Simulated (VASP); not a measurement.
Runs of VASP 6.6.1 on CdS. Symmetry: P6_3/mmc, No. 194, hexagonal system. The conventional cell has a = 3.841 Å, b = 3.841 Å, c = 6.445 Å, α = 90.00°, β = 90.00°, γ = 120.00°. Cd (site symmetry -3m) has 6 S at 2.74 Å and 2 Cd at 3.22 Å within 3.6 Å. S (site symmetry -6m2) has 6 Cd at 2.74 Å within 3.6 Å. 

```csv
level,k mesh,smearing,gap on the mesh (eV),pressure (GPa)
PBE+D3(BJ),6 × 6 × 4,gaussian 0.01 eV,0.63,-0.9
PBE,"6 × 6 × 4, shifted",gaussian 0.01 eV,1.07,2.2
PBE,6 × 6 × 4,fermi-dirac 0.05 eV,0.63,2.2
PBE,6 × 6 × 4,gaussian 0.2 eV,0.63,2.2
PBE,3 × 3 × 3,gaussian 0.01 eV,(b),2.8
PBE,6 × 6 × 4,methfessel-paxton 0.5 eV,0.64,2.1
PBE,8 × 8 × 1,gaussian 0.01 eV,0.64,1.9
PBEsol,6 × 6 × 4,gaussian 0.01 eV,(c),(a)
```

Alike in all rows: task single point; potentials or basis VASP PAW PBE potentials, release 64 (Cd, S); no spin polarisation; cell as given; cutoff (eV) 500.

Fill in the values left out.

(a) -1.8; (b) 0.59; (c) 0.51.

Caveats: some runs use coarse meshes; semilocal functionals underestimate gaps, and a narrow one can read as zero (at least some runs); a shifted mesh leaves out Γ, where band edges can lie (at least some runs); the PAW data sets were made with another functional, which shifts forces and pressure a little (at least some runs).

A k mesh can miss the band edges, and the runs leave out spin-orbit coupling on Cd.

Wall time of the runs with 4 atoms in the input: PBE single point (6 runs), 12 to 31 s each; PBE+D3(BJ) single point, 30 s; PBEsol single point, 30 s. They ran on one MPI rank of Intel Xeon Platinum 8259CL (Skylake/Cascade Lake). Launch command: `mpirun -np 1 vasp_std > vasp.out`. The times give a sense of scale, and aren't a controlled comparison. The hosts were shared with other jobs, which can slow a run.
